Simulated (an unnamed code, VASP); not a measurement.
**One calculation of Mo3As, two programs**

INCAR

```
SYSTEM = Mo3As
  PREC = Accurate
  ENCUT = 600
  EDIFF = 1E-6
  ISMEAR = 0
  SIGMA = 0.1
  LREAL = .FALSE.
  LASPH = .TRUE.
  NELM = 80
  ALGO = Fast
  ISIF = 3
  LWAVE = .FALSE.
  LCHARG = .FALSE.
  GGA = PE
  IBRION = 2
  NSW = 90
  EDIFFG = -0.04
```

Contents of KPOINTS:

```
regular mesh
0
G
  3 3 4
  0 0 0
```

POSCAR

```
Mo3As
1.0
    6.0062945700      0.0000000000      0.0000000000
   -3.0031472900      5.2016036800      0.0000000000
    0.0000000000      0.0000000000      4.7749262300
Mo As
6 2
Direct
    0.8334449700      0.6668899400      0.2500000000
    0.1665550300      0.8334449700      0.7500000000
    0.6668899400      0.8334449700      0.7500000000
    0.3331100600      0.1665550300      0.2500000000
    0.8334449700      0.1665550300      0.2500000000
    0.1665550300      0.3331100600      0.7500000000
    0.3333333300      0.6666666700      0.2500000000
    0.6666666700      0.3333333300      0.7500000000
```

Input for the unnamed code:

```yaml
crystal:
  lattice:
    - [6.00629457, 0.0, 0.0]
    - [-3.00314729, 5.20160368, 0.0]
    - [0.0, 0.0, 4.77492623]
  atoms:
    - { symbol: Mo, position: [0.83344497, 0.66688994, 0.25] }
    - { symbol: Mo, position: [0.16655503, 0.83344497, 0.75] }
    - { symbol: Mo, position: [0.66688994, 0.83344497, 0.75] }
    - { symbol: Mo, position: [0.33311006, 0.16655503, 0.25] }
    - { symbol: Mo, position: [0.83344497, 0.16655503, 0.25] }
    - { symbol: Mo, position: [0.16655503, 0.33311006, 0.75] }
    - { symbol: As, position: [0.33333333, 0.66666667, 0.25] }
    - { symbol: As, position: [0.66666667, 0.33333333, 0.75] }
basis:
  ecutwfc: 420
kpoints:
  mp_grid: { grid: [3, 3, 4] }
hamiltonian:
  xc: pbe
scf:
  occupations: { method: gaussian, width: 0.1 }
  lower_state_search: "off"
output:
  forces: true
  stress: true
  eigenvalues: true
relax:
  adjacent_minimum: "off"
  f_tol: 0.04
  max_steps: 70
  cell: { stress_tol: 0.4 }
```

Change from the starting cell: species swapped into the MoRh3 type (P6_3/mmc, No. 194).

Alike in both runs: task relaxation of cell and atoms; functional PBE; k mesh 3 × 3 × 4; occupations gaussian, width 0.1 eV; no spin polarisation.

```csv
,VASP,unnamed code
version,VASP 6.6.1,unnamed code
potentials or method,"VASP PAW PBE potentials, release 64 (Mo_sv, As)","scalar-relativistic, plane waves, PAW"
plane-wave cutoff (eV),600,420
valence electrons in the cell,94,114
```

The unnamed code gave:

| Item | Value |
| --- | --- |
| gap on the k mesh at the Fermi level, each at its own relaxed structure (eV) | none |
| relaxed volume (Å³/atom) | 15.36 |
| relaxed length of the cell vector where the two differ most in proportion (Å) | 4.752 |

Q: Estimate VASP's values.

A: gap on the k mesh at the Fermi level, each at its own relaxed structure (eV): none; relaxed volume (Å³/atom): 15.39; relaxed length of the cell vector where the two differ most in proportion (Å): 4.757.

A gap of «none» marks a metal or a gap that the smearing closes. VASP's potentials hold 94 valence electrons a cell and the unnamed code's 114, so a difference there can come from the potentials and not from the codes.

The k mesh is coarse, so the values compare programs but aren't converged. Noted on VASP's run: the volume moved by over 15 %.

Time and hardware:

- unnamed code: 44 s of wall time on 1 thread of an Arm Neoverse V1, started by `dft run input.yaml --threads 1 --pin off --max-ram 2560MiB --backend cpu --events-out ev --progress --plain --runs-dir out`.

Each time is that of a single run on a shared host, so it is rough. The unnamed code's time covers its whole relaxation, of 7 steps. The unnamed code was a development build.
